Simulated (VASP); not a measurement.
# Ga4Sb3As (P-4m2) in VASP: settings compared, part 2 of 2

VASP 6.6.1. The steps go on from the part before.

**3. Single point, PBE**

This run uses another cell than the first one, of 28.42 Å³/atom.

Input file INCAR:

```
PREC = Accurate
ENCUT = 500
EDIFF = 1E-6
ISMEAR = -1
SIGMA = 0.02
LREAL = False
LASPH = True
NELM = 120
ALGO = Normal
ISIF = 2
LWAVE = False
LCHARG = False
GGA = PE
NBANDS = 46
GGA_COMPAT = False
```

Input file KPOINTS:

```
Automatic mesh
0
Gamma
  6 6 2
```

Input file POSCAR:

```
Ga4Sb3As
1.0
    4.3222281116      0.0000000000      0.0000000000
    0.0000000000      4.3222281116      0.0000000000
    0.0000000000      0.0000000000     12.1712523280
As Ga Sb
1 4 3
Direct
    0.0000000000      0.0000000000      0.0000000000
    0.0000000000      0.5000000000      0.8874753553
    0.5000000000      0.0000000000      0.6293235256
    0.0000000000      0.5000000000      0.3706764744
    0.5000000000      0.0000000000      0.1125246447
    0.5000000000      0.5000000000      0.7582598047
    0.0000000000      0.0000000000      0.5000000000
    0.5000000000      0.5000000000      0.2417401953
```

Potentials or basis: VASP PAW PBE potentials, release 64 (As, Ga_d, Sb).

Launch:

```sh
cat potpaw_PBE.64/As/POTCAR potpaw_PBE.64/Ga_d/POTCAR potpaw_PBE.64/Sb/POTCAR > POTCAR
mpirun -np 1 vasp_std > vasp.out
```

OUTCAR:

```text
PREC = Accurate
   ENCUT = 500
   EDIFF = 1E-6
   ISMEAR = -1
   LREAL = False
   LASPH = True
   NELM = 120
   ISIF = 2
   GGA = PE

 ion  position               nearest neighbor table
   1  0.000  0.000  0.000-   2 2.56   5 2.56   2 2.56   5 2.56
   2  0.000  0.500  0.887-   1 2.56   1 2.56   6 2.67   6 2.67
   3  0.500  0.000  0.629-   6 2.67   6 2.67   7 2.67   7 2.67
   4  0.000  0.500  0.371-   8 2.67   8 2.67   7 2.67   7 2.67
   5  0.500  0.000  0.113-   1 2.56   1 2.56   8 2.67   8 2.67
   6  0.500  0.500  0.758-   3 2.67   3 2.67   2 2.67   2 2.67
   7  0.000  0.000  0.500-   3 2.67   4 2.67   4 2.67   3 2.67
[... 1186 lines left out ...]
  Total        0.0829774      0.0829774      0.0691873      0.0000000      0.0000000      0.0000000
  in kB        0.5846823      0.5846823      0.4875132      0.0000000      0.0000000      0.0000000
  external PRESSURE =       0.5522926 kB  Pullay stress =       0.0000000 kB

 VOLUME and BASIS-vectors are now :
 -----------------------------------------------------------------------------
  energy-cutoff  :      500.00
  volume of cell :      227.38
      direct lattice vectors                 reciprocal lattice vectors
     4.322228112  0.000000000  0.000000000     0.231362153  0.000000000  0.000000000
     0.000000000  4.322228112  0.000000000     0.000000000  0.231362153  0.000000000
     0.000000000  0.000000000 12.171252328     0.000000000  0.000000000  0.082160814

 POSITION                                       TOTAL-FORCE (eV/Angst)
 -----------------------------------------------------------------------------------
      0.00000      0.00000      0.00000         0.000000      0.000000      0.000000
      0.00000      2.16111     10.80169        -0.000000     -0.000000     -0.001391
      2.16111      0.00000      7.65966         0.000000     -0.000000     -0.002836
      0.00000      2.16111      4.51160         0.000000     -0.000000      0.002836
      2.16111      0.00000      1.36957         0.000000     -0.000000      0.001391
      2.16111      2.16111      9.22897        -0.000000     -0.000000     -0.002226
      0.00000      0.00000      6.08563         0.000000     -0.000000      0.000000
      2.16111      2.16111      2.94228         0.000000      0.000000      0.002226
 -----------------------------------------------------------------------------------
    total drift:                                0.000000      0.000000     -0.000000

  FREE ENERGIE OF THE ION-ELECTRON SYSTEM (eV)
  ---------------------------------------------------
  free  energy   TOTEN  =       -30.1944810768 eV

  energy  without entropy=      -30.1934897079  energy(sigma->0) =      -30.19398539
```

OSZICAR:

```text
N       E                     dE             d eps       ncg     rms          rms(c)
DAV:   1     0.579694060936E+03    0.57969E+03   -0.31261E+04  1944   0.196E+03
DAV:   2     0.561857627533E+02   -0.52351E+03   -0.50658E+03  1996   0.532E+02
DAV:   3    -0.256885521802E+02   -0.81874E+02   -0.79620E+02  2118   0.154E+02
DAV:   4    -0.303369147579E+02   -0.46484E+01   -0.46108E+01  2180   0.374E+01
DAV:   5    -0.304795473603E+02   -0.14263E+00   -0.14239E+00  2434   0.647E+00    0.608E+00
DAV:   6    -0.302303581120E+02    0.24919E+00   -0.50481E-01  2486   0.683E+00    0.357E+00
DAV:   7    -0.301914889693E+02    0.38869E-01   -0.34518E-01  2074   0.268E+00    0.664E-01
DAV:   8    -0.301920154109E+02   -0.52644E-03   -0.62869E-02  2216   0.213E+00    0.147E-01
DAV:   9    -0.301935343542E+02   -0.15189E-02   -0.91745E-03  2242   0.731E-01    0.719E-02
DAV:  10    -0.301941174368E+02   -0.58308E-03   -0.10663E-03  2384   0.181E-01    0.453E-02
DAV:  11    -0.301944419924E+02   -0.32456E-03   -0.33727E-04  2108   0.101E-01    0.122E-02
DAV:  12    -0.301944772225E+02   -0.35230E-04   -0.51569E-05  2172   0.542E-02    0.569E-03
DAV:  13    -0.301944801258E+02   -0.29033E-05   -0.69754E-06  2214   0.141E-02    0.294E-03
DAV:  14    -0.301944810768E+02   -0.95095E-06   -0.10033E-06  1424   0.571E-03
   1 F= -.30194481E+02 E0= -.30193985E+02  d E =-.991369E-03
```

Wall time 3.8 min (1 thread of Oxide Virtual Turin-like, shared host); peak memory 0.35 GiB.

What came out:

* Free energy: -30.1945 eV
* Pressure: 0.1 GPa
* Band gap on the k mesh: zero (filled and empty bands touch)

Forces on the atoms (eV/Å):
```
As   0.000  0.000  0.000
Ga   0.000  0.000 -0.001
Ga   0.000  0.000 -0.003
Ga   0.000  0.000  0.003
Ga   0.000  0.000  0.001
Sb   0.000  0.000 -0.002
Sb   0.000  0.000  0.000
Sb   0.000  0.000  0.002
```

Caveat: semilocal functionals underestimate gaps, and a narrow one can read as zero; spin-orbit coupling is left out, which moves the levels of the heavy elements.

**4. Single point, r2SCAN**

Input file POSCAR:

```
Ga4Sb3As
1.0
    4.2611837638      0.0000000000      0.0000000000
    0.0000000000      4.2611837638      0.0000000000
    0.0000000000      0.0000000000     12.0068862533
As Ga Sb
1 4 3
Direct
    0.0000000000      0.0000000000      0.0000000000
    0.0000000000      0.5000000000      0.8875388078
    0.5000000000      0.0000000000      0.6293594442
    0.0000000000      0.5000000000      0.3706405558
    0.5000000000      0.0000000000      0.1124611922
    0.5000000000      0.5000000000      0.7583860015
    0.0000000000      0.0000000000      0.5000000000
    0.5000000000      0.5000000000      0.2416139985
```

Input file INCAR.step1:

```
PREC = Accurate
ENCUT = 550
ISMEAR = -1
SIGMA = 0.02
LREAL = F
LASPH = T
NELM = 120
NBANDS = 46
GGA = PE
ALGO = Normal
EDIFF = 1E-5
LWAVE = T
LCHARG = F
GGA_COMPAT = F
```

Input file INCAR.step2:

```
PREC = Accurate
ENCUT = 550
EDIFF = 1E-6
ISMEAR = -1
SIGMA = 0.02
LREAL = F
LASPH = T
NELM = 120
ALGO = Normal
ISIF = 2
LWAVE = F
LCHARG = F
METAGGA = R2SCAN
LMIXTAU = T
NBANDS = 46
ISTART = 1
GGA_COMPAT = F
```

KPOINTS is that of step 3.

Launch:

```sh
cat potpaw_PBE.64/As/POTCAR potpaw_PBE.64/Ga_d/POTCAR potpaw_PBE.64/Sb/POTCAR > POTCAR
cp INCAR.step1 INCAR
mpirun -np 1 vasp_std > vasp.out
cp INCAR.step2 INCAR
mpirun -np 1 vasp_std > vasp.out
```

It took 9.1 min on 1 thread of Oxide Virtual Turin-like, shared host; peak memory 0.46 GiB.

It converged, with:

| Item | Value |
| --- | --- |
| Free energy | -139.6432 eV |
| Pressure | 0.1 GPa |
| Largest force | 0.003 eV/Å |
| Band gap on the k mesh | 0.31 eV |

Forces in eV/Å, atoms in the order of the input:
```
As   0.000  0.000  0.000
Ga   0.000  0.000  0.003
Ga   0.000  0.000 -0.002
Ga   0.000  0.000  0.002
Ga   0.000  0.000 -0.003
Sb   0.000  0.000  0.001
Sb   0.000  0.000  0.000
Sb   0.000  0.000 -0.001
```

Levels at points of the mesh, in eV from the valence-band top:
```tsv
k point	band 34	band 35	band 36	band 37	band 38	band 39
(0.00, 0.00, 0.00)	-0.06	0.00	0.00	0.31	1.10	1.56
(0.50, 0.00, 0.00)	-1.11	-1.06	-1.02	0.44	0.98	2.20
(0.50, 0.50, 0.00)	-2.72	-2.72	-2.64	1.26	1.26	1.47
(0.00, 0.00, 0.50)	-0.86	-0.54	-0.54	1.02	1.17	1.92
(0.50, 0.00, 0.50)	-1.08	-1.07	-1.05	1.23	1.89	1.97
(0.50, 0.50, 0.50)	-3.08	-3.00	-2.93	2.20	2.20	2.42
```

Caveat: semilocal functionals underestimate gaps, and a narrow one can read as zero; the PAW data sets were made with another functional, which shifts forces and pressure a little; spin-orbit coupling is left out, which moves the levels of the heavy elements. A k mesh can miss the band edges.

**5. Summary**

```csv
level,cell,cutoff (eV),gap on the mesh (eV),pressure (GPa)
PBE,"a = 4.261, b = 4.261, c = 12.007 Å, 8 atoms, atomic positions A",500,none,2.3
PBE,"a = 4.322, b = 4.322, c = 12.171 Å, 8 atoms, atomic positions B",500,none,0.1
r2SCAN,"a = 4.261, b = 4.261, c = 12.007 Å, 8 atoms, atomic positions A",550,0.31,0.1
```

Alike in all rows: task single point; potentials or basis VASP PAW PBE potentials, release 64 (As, Ga_d, Sb); no spin polarisation; k mesh 6 × 6 × 2; smearing fermi-dirac 0.02 eV.

Caveats: semilocal functionals underestimate gaps, and a narrow one can read as zero; spin-orbit coupling is left out, which moves the levels of the heavy elements; the PAW data sets were made with another functional, which shifts forces and pressure a little (at least some runs).

Absolute energies hang on the potentials; compare differences alone.
